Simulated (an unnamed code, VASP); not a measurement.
**Two plane-wave programs on HfH5**

```
CELL_PARAMETERS angstrom
0.00000 3.04981 3.04981
3.04981 0.00000 3.04981
3.04981 3.04981 0.00000
ATOMIC_POSITIONS crystal
Hf 0.00000 0.00000 0.00000
H 0.12500 0.62500 0.62500
H 0.62500 0.62500 0.62500
H 0.62500 0.12500 0.62500
H 0.62500 0.62500 0.12500
H 0.25000 0.25000 0.25000
```

Change from the starting cell: species swapped into the ErCu5 type (F-43m, No. 216).

Alike in both runs: task relaxation of cell and atoms; functional PBE; k mesh 6 × 6 × 6; occupations gaussian, width 0.1 eV; no spin polarisation.

|  | VASP | unnamed code |
| --- | --- | --- |
| version | VASP 6.6.1 | unnamed code |
| potentials or method | VASP PAW PBE potentials, release 64 (Hf_pv, H) | scalar-relativistic, plane waves, PAW |
| plane-wave cutoff (eV) | 600 | 420 |
| valence electrons in the cell | 15 | 31 |

The unnamed code gave:

| Item | Value |
| --- | --- |
| gap on the k mesh at the Fermi level, each at its own relaxed structure (eV) | none |
| relaxed volume (Å³/atom) | 5.64 |
| relaxed length of the cell vector where the two differ most in proportion (Å) | 3.631 |

Task: Which values does VASP return?

Result: gap on the k mesh at the Fermi level, each at its own relaxed structure (eV): none; relaxed volume (Å³/atom): 5.63; relaxed length of the cell vector where the two differ most in proportion (Å): 3.628.

A gap of «none» marks a metal or a gap that the smearing closes. VASP's potentials hold 15 valence electrons a cell and the unnamed code's 31, so a difference there can come from the potentials and not from the codes.

Neither program's run includes spin-orbit coupling. Noted on VASP's run: the volume moved by over 15 %.

Cost of the runs:

- unnamed code: 31 s of wall time on 1 thread of an Intel Xeon at 2.5 GHz (Skylake/Cascade Lake), started by `dft run input.yaml --threads 1 --pin off --max-ram 2560MiB --backend cpu --events-out ev --progress --plain --runs-dir out`.

Each run was timed once on a host shared with other jobs, which can slow it. The unnamed code's time covers its whole relaxation, of 8 steps. The unnamed code was a development build. These times show the scale of the cost.
